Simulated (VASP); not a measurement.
# Ge in VASP: single point with LDA

Aim: the single point of Ge with LDA.

Program: VASP 6.6.1. These are calculated values, not measurements. Logs are shortened: lines on timing, memory, paths and dates and some standing lists are left out, and cuts for length are marked.

## 1. The cell of the first run

The cell holds a sheet with vacuum, 2 atoms: a = 3.952 Å, b = 3.952 Å, c = 25.160 Å, α = 90.00°, β = 90.00°, γ = 120.00°.

## 2. Single point, LDA

File INCAR:

```
SYSTEM = Ge
ALGO = Normal
DIPOL = 0.5 0.5 0.292
EDIFF = 1E-6
ENCUT = 410
GGA_COMPAT = .False.
IDIPOL = 3
ISIF = 2
ISMEAR = 0
LASPH = .True.
LCHARG = .False.
LDIPOL = .True.
LREAL = .False.
LWAVE = .False.
NBANDS = 21
NELM = 120
NELMDL = -8
PREC = Accurate
SIGMA = 0.03
```

File KPOINTS:

```
k-points
0
Gamma
  12 12 1
  0 0 0
```

File POSCAR:

```
Ge
1.0
    3.9515201622      0.0000000000      0.0000000000
   -1.9757600811      3.4221168440      0.0000000000
    0.0000000000      0.0000000000     25.1599999975
Ge
2
Direct
    0.3333333333      0.6666666667      0.2790766497
    0.6666666667      0.3333333333      0.3043891692
```

Potentials or basis: VASP PAW LDA potentials, release 64 (Ge_d).

Command:

```
$ cat potpaw_LDA.64/Ge_d/POTCAR > POTCAR
$ mpirun -np 1 vasp_std > vasp.out
```

OUTCAR:

```text
SYSTEM = Ge
   EDIFF = 1E-6
   ENCUT = 410
   ISIF = 2
   ISMEAR = 0
   LASPH = .True.
   LREAL = .False.
   NELM = 120
   NELMDL = -8
   PREC = Accurate

 ion  position               nearest neighbor table
   1  0.333  0.667  0.279-   2 2.37   2 2.37   2 2.37
   2  0.667  0.333  0.304-   1 2.37   1 2.37   1 2.37

  LATTYP: Found a hexagonal cell.
 ALAT       =     3.9515201622
 C/A-ratio  =     6.3671698396

  Lattice vectors:

 A1 = (   3.9515201622,   0.0000000000,   0.0000000000)
 A2 = (  -1.9757600811,   3.4221168440,   0.0000000000)
 A3 = (   0.0000000000,   0.0000000000,  25.1599999975)

Analysis of symmetry for initial positions (statically):
=====================================================================
 Subroutine PRICEL returns:
 Original cell was already a primitive cell.

 Routine SETGRP: Setting up the symmetry group for a
 hexagonal supercell.

 Subroutine GETGRP returns: Found 12 space group operations
 (whereof  6 operations were pure point group operations)
 out of a pool of 24 trial point group operations.

The static configuration has the point symmetry C_3v.
 The point group associated with its full space group is D_3d.

Analysis of symmetry for dynamics (positions and initial velocities):
=====================================================================
 Subroutine PRICEL returns:
 Original cell was already a primitive cell.

 Routine SETGRP: Setting up the symmetry group for a
 hexagonal supercell.

 Subroutine GETGRP returns: Found 12 space group operations
 (whereof  6 operations were pure point group operations)
 out of a pool of 24 trial point group operations.

The dynamic configuration has the point symmetry C_3v.
 The point group associated with its full space group is D_3d.

 Subroutine INISYM returns: Found 12 space group operations
 (whereof  6 operations are pure point group operations),
 and found     1 'primitive' translations

----------------------------------------------------------------------------------------

                                     Primitive cell

  volume of cell :     340.2277

  direct lattice vectors                    reciprocal lattice vectors
     3.951520162  0.000000000  0.000000000     0.253067164  0.146108395  0.000000000
    -1.975760081  3.422116844  0.000000000     0.000000000  0.292216790  0.000000000
     0.000000000  0.000000000 25.159999998     0.000000000  0.000000000  0.039745628

  length of vectors
     3.951520162  3.951520162 25.159999998     0.292216790  0.292216790  0.039745628

  position of ions in fractional coordinates (direct lattice)
     0.333333333  0.666666667  0.279076650
     0.666666667  0.333333333  0.304389169

  ion indices of the primitive-cell ions
   primitive index   ion index
                 1           1
                 2           2

----------------------------------------------------------------------------------------

 KPOINTS: k-points

Automatic generation of k-mesh.
 Grid dimensions read from file:
 generate k-points for:   12   12    1

 Generating k-lattice:

  Cartesian coordinates                     Fractional coordinates (reciprocal lattice)
     0.021088930  0.012175700  0.000000000     0.083333333  0.000000000  0.000000000
     0.000000000  0.024351399  0.000000000     0.000000000  0.083333333  0.000000000
     0.000000000  0.000000000  0.039745628     0.000000000  0.000000000  1.000000000

  Length of vectors
     0.024351399  0.024351399  0.039745628

  Shift w.r.t. Gamma in fractional coordinates (k-lattice)
     0.000000000  0.000000000  0.000000000

 Subroutine IBZKPT returns following result:
 ===========================================

 Found     19 irreducible k-points:

 Following reciprocal coordinates:
            Coordinates               Weight
  0.000000  0.000000  0.000000      1.000000
  0.083333 -0.000000  0.000000      6.000000
  0.166667 -0.000000  0.000000      6.000000
  0.250000 -0.000000  0.000000      6.000000
  0.333333 -0.000000  0.000000      6.000000
  0.416667 -0.000000  0.000000      6.000000
[... 11 lines left out ...]
  0.333333  0.250000  0.000000     12.000000
  0.333333  0.333333  0.000000      2.000000
   k-points           NKPTS =     19   k-points in BZ     NKDIM =     19   number of bands    NBANDS=     21
   number of dos      NEDOS =    301   number of ions     NIONS =      2
   total plane-waves  NPLWV = 131712
   dimension x,y,z NGX =    28 NGY =   28 NGZ =  168
   dimension x,y,z NGXF=    56 NGYF=   56 NGZF=  336
   ions per type =               2
   NGX,Y,Z   is equivalent  to a cutoff of  11.78, 11.78, 11.10 a.u.
   NGXF,Y,Z  is equivalent  to a cutoff of  23.56, 23.56, 22.20 a.u.
 SYSTEM =  Ge
   PREC   = accura    normal or accurate (medium, high low for compatibility)
   ISTART =      0    job   : 0-new  1-cont  2-samecut
   ICHARG =      2    charge: 1-file 2-atom 10-const
   ISPIN  =      1    spin polarized calculation?
   LNONCOLLINEAR =      F non collinear calculations
   LSORBIT =      F    spin-orbit coupling
   LASPH  =      T    aspherical Exc in radial PAW
   ENCUT  =  410.0 eV  30.13 Ry    5.49 a.u.   6.52  6.52 41.54*2*pi/ulx,y,z
   NELM   =    120;   NELMIN=  2; NELMDL= -8     # of ELM steps
   EDIFF  = 0.1E-05   stopping-criterion for ELM
   LREAL  =      F    real-space projection
   EDIFFG = 0.1E-04   stopping-criterion for IOM
   NSW    =      0    number of steps for IOM
   IBRION =     -1    ionic relax: 0-MD 1-quasi-New 2-CG
   NFREE  =      0    steps in history (QN), initial steepest desc. (CG)
   ISIF   =      2    stress and relaxation
   ISYM   =      2    0-nonsym 1-usesym 2-fastsym
   POTIM  = 0.5000    time-step for ionic-motion
   TEBEG  =    0.0;   TEEND  =   0.0 temperature during run
   PSTRESS=    0.0 pullay stress
   NELECT =      28.0000    total number of electrons
   NUPDOWN=      -1.0000    fix difference up-down
   EMIN   =  10.00;   EMAX   =-10.00  energy-range for DOS
   EFERMI =   0.00;   METHOD = LEGACY
   ISMEAR =     0;   SIGMA  =   0.03  broadening in eV -4-tet -1-fermi 0-gaus
   EFERMI_NEDOS =   21; number of points for ismear=-14 and -15
   IALGO  =     38    algorithm
   IMIX   =      4    mixing-type and parameters
     AMIX     =   0.40;   BMIX     =  1.00
     AMIX_MAG =   1.60;   BMIX_MAG =  1.00
  volume/ion in A,a.u.               =     170.11      1147.98
  Fermi-wavevector in a.u.,A,eV,Ry     =   0.712094  1.345663  6.899222  0.507079
  Thomas-Fermi vector in A             =   1.799379
   LORBIT       =      0    0 simple, 1 ext, 2 COOP (PROOUT), +10 PAW based schemes
   GGA     = CA    functional components
   LHFCALC =     F    Hartree Fock is set to
   AEXX    =    0.0000 exact exchange contribution
   IVDW    =     0    specifies the selected vdW correction
   LEPSILON=     F    determine dielectric tensor
   LRPA    =     F    only Hartree local field effects (RPA)
 non-spin polarized calculation
 Gauss-broadening in eV      SIGMA  =   0.03
  energy-cutoff  :      410.00
  volume of cell :      340.23
 maximum number of plane-waves:      6491
 NGX is ok and might be reduce to    28

 dipolmoment           0.000000      0.000000      0.000000 electrons x Angstroem

 number of electron      27.9999984 magnetization

 dipolmoment           0.000000      0.000000     -0.000000 electrons x Angstroem

 Free energy of the ion-electron system (eV)
  ---------------------------------------------------
  ext. energy  EPLUGINS =         0.00000000
  ---------------------------------------------------
  free energy    TOTEN  =        -9.15507717 eV

  energy without entropy =       -9.15460702  energy(sigma->0) =       -9.15484210

 E-fermi :  -3.4840     XC(G=0):  -1.9083

 val. band max:       -3.4840053961   @ k =   0.3333   0.3333   0.0000
 cond. band min:      -3.4840033147   @ k =   0.3333   0.3333   0.0000
 fundamental gap:      0.0000020814
 Fermi energy:        -3.4840043553

 k-point     1 :       0.0000    0.0000    0.0000
  band No.  band energies     occupation
      1     -28.1850      2.00000
      2     -28.1850      2.00000
      3     -28.1260      2.00000
      4     -28.1260      2.00000
      5     -28.1184      2.00000
      6     -28.0214      2.00000
[... 13 lines left out ...]
     20       1.2209      0.00000
     21       1.7228      0.00000

 k-point     2 :       0.0833   -0.0000    0.0000
  band No.  band energies     occupation
      1     -28.1900      2.00000
      2     -28.1895      2.00000
      3     -28.1319      2.00000
      4     -28.1204      2.00000
      5     -28.1089      2.00000
      6     -28.0173      2.00000
[... 13 lines left out ...]
     20       1.3033      0.00000
     21       1.7632      0.00000

 k-point     3 :       0.1667   -0.0000    0.0000
  band No.  band energies     occupation
      1     -28.1995      2.00000
      2     -28.1987      2.00000
      3     -28.1410      2.00000
      4     -28.1085      2.00000
      5     -28.0945      2.00000
      6     -28.0064      2.00000
[... 13 lines left out ...]
     20       1.5932      0.00000
     21       1.8728      0.00000
[... 337 lines left out ...]
 k-point    18 :       0.3333    0.2500    0.0000
  band No.  band energies     occupation
      1     -28.2476      2.00000
      2     -28.1901      2.00000
      3     -28.1821      2.00000
      4     -28.0788      2.00000
      5     -28.0263      2.00000
      6     -28.0022      2.00000
[... 13 lines left out ...]
     20       3.8193      0.00000
     21       4.3103      0.00000

 k-point    19 :       0.3333    0.3333    0.0000
  band No.  band energies     occupation
      1     -28.2514      2.00000
      2     -28.1858      2.00000
      3     -28.1858      2.00000
      4     -28.0761      2.00000
      5     -28.0085      2.00000
      6     -28.0085      2.00000
[... 13 lines left out ...]
     20       3.5080      0.00000
     21       3.6380      0.00000

------------------------ aborting loop because EDIFF is reached ----------------------------------------

 vacuum level on the upper side and lower side of the slab       (xc-potential included)        -0.007        -0.007

  FORCE on cell =-STRESS in cart. coord.  units (eV):
  Direction    XX          YY          ZZ          XY          YZ          ZX
  --------------------------------------------------------------------------------------
  -------------------------------------------------------------------------------------
  Total       -0.0581300     -0.0581300     -0.1100591      0.0000000      0.0000000     -0.0000000
  in kB       -0.2737419     -0.2737419     -0.5182829      0.0000000      0.0000000     -0.0000000
  external PRESSURE =      -0.3552556 kB  Pullay stress =       0.0000000 kB

 VOLUME and BASIS-vectors are now :
 -----------------------------------------------------------------------------
  energy-cutoff  :      410.00
  volume of cell :      340.23
      direct lattice vectors                 reciprocal lattice vectors
     3.951520162  0.000000000  0.000000000     0.253067164  0.146108395  0.000000000
    -1.975760081  3.422116844  0.000000000     0.000000000  0.292216790  0.000000000
     0.000000000  0.000000000 25.159999998     0.000000000  0.000000000  0.039745628

 POSITION                                       TOTAL-FORCE (eV/Angst)
 -----------------------------------------------------------------------------------
     -0.00000      2.28141      7.02157        -0.000000      0.000000     -0.003325
      1.97576      1.14071      7.65843         0.000000     -0.000000      0.003325
 -----------------------------------------------------------------------------------
    total drift:                                0.000000     -0.000000      0.000013

  FREE ENERGIE OF THE ION-ELECTRON SYSTEM (eV)
  ---------------------------------------------------
  free  energy   TOTEN  =        -9.1550771746 eV

  energy  without entropy=       -9.1546070166  energy(sigma->0) =       -9.15484210

 vacuum level on the upper side and lower side of the slab         1.210         1.210
```

It took 3.2 min on 1 thread of Intel Xeon (Emerald Rapids), shared host; peak memory 0.3 GiB.

Results:

* Free energy: -9.1551 eV
* Largest force: 0.003 eV/Å
* Band gap on the k mesh: zero (filled and empty bands touch)

Forces on the atoms (eV/Å):
```
Ge   0.000  0.000 -0.003
Ge   0.000  0.000  0.003
```
